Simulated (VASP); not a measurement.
A run of VASP 6.6.1 is set up as follows.

POSCAR

```
MgO
1.0
    3.2882171868      0.0000000001      0.0000000000
   -1.6441085934      2.8476796169      0.0000000000
    0.0000000000      0.0000000000      5.0343664111
Mg O
2 2
Direct
    0.3333333333      0.6666666667     -0.0098385153
    0.6666666667      0.3333333333      0.4901614847
    0.3333333333      0.6666666667      0.3848385153
    0.6666666667      0.3333333333      0.8848385153
```

The input INCAR.step1:

```
SYSTEM = MgO
PREC = Accurate
ENCUT = 500
EDIFF = 1E-8
ISMEAR = 0
SIGMA = 0.01
LREAL = .False.
LASPH = .True.
NELM = 80
ALGO = Normal
LWAVE = .True.
LCHARG = .False.
GGA = PE
```

File INCAR.step2:

```
SYSTEM = MgO
PREC = Accurate
ENCUT = 500
EDIFF = 1E-8
ISMEAR = 0
SIGMA = 0.01
LREAL = .False.
LASPH = .True.
NELM = 1
ALGO = Exact
LWAVE = .True.
LCHARG = .False.
GGA = PE
NBANDS = 84
LOPTICS = .True.
ISTART = 1
```

File INCAR.step3:

```
SYSTEM = MgO
PREC = Accurate
ENCUT = 500
EDIFF = 1E-8
ISMEAR = 0
SIGMA = 0.01
LREAL = .False.
LASPH = .True.
ALGO = EVGW0
LWAVE = .False.
LCHARG = .False.
GGA = PE
NELMGW = 1
NBANDS = 84
ENCUTGW = 80.0
NOMEGA = 96
PRECFOCK = Fast
ISTART = 1
NBANDSGW = 16
OMEGAMAX = 20
```

Contents of KPOINTS:

```
Automatic mesh
0
Gamma
  6 6 4
  0 0 0
```

Potentials or basis: VASP PAW PBE potentials, release 64 (Mg_GW, O_GW).

Command:

```console
$ cat potpaw_PBE.64/Mg_GW/POTCAR potpaw_PBE.64/O_GW/POTCAR > POTCAR
$ cp INCAR.step1 INCAR
$ mpirun -np 1 vasp_std > vasp.out
$ cp INCAR.step2 INCAR
$ mpirun -np 1 vasp_std > vasp.out
$ cp INCAR.step3 INCAR
$ mpirun -np 1 vasp_std > vasp.out
```

What does it give for the quasiparticle gap?

5.47 eV.

What does it give for the least direct quasiparticle gap?

5.47 eV.

Predict the least direct gap of the starting levels on the mesh.

3.54 eV.

Estimate the band gap of the starting levels on the mesh.

3.54 eV.

Caveat: the k points lie up to 0.37 Å⁻¹ apart; bands, screening cutoff and mesh are small and nothing is extrapolated, so the quasiparticle values aren't converged; the structure was generated, so it needn't be the stable form of MgO.

Timing: the VASP run behind this (4 atoms in its input) needed 18 min (wall time) on one MPI rank of Intel Xeon 8259CL. The host was shared with other jobs.
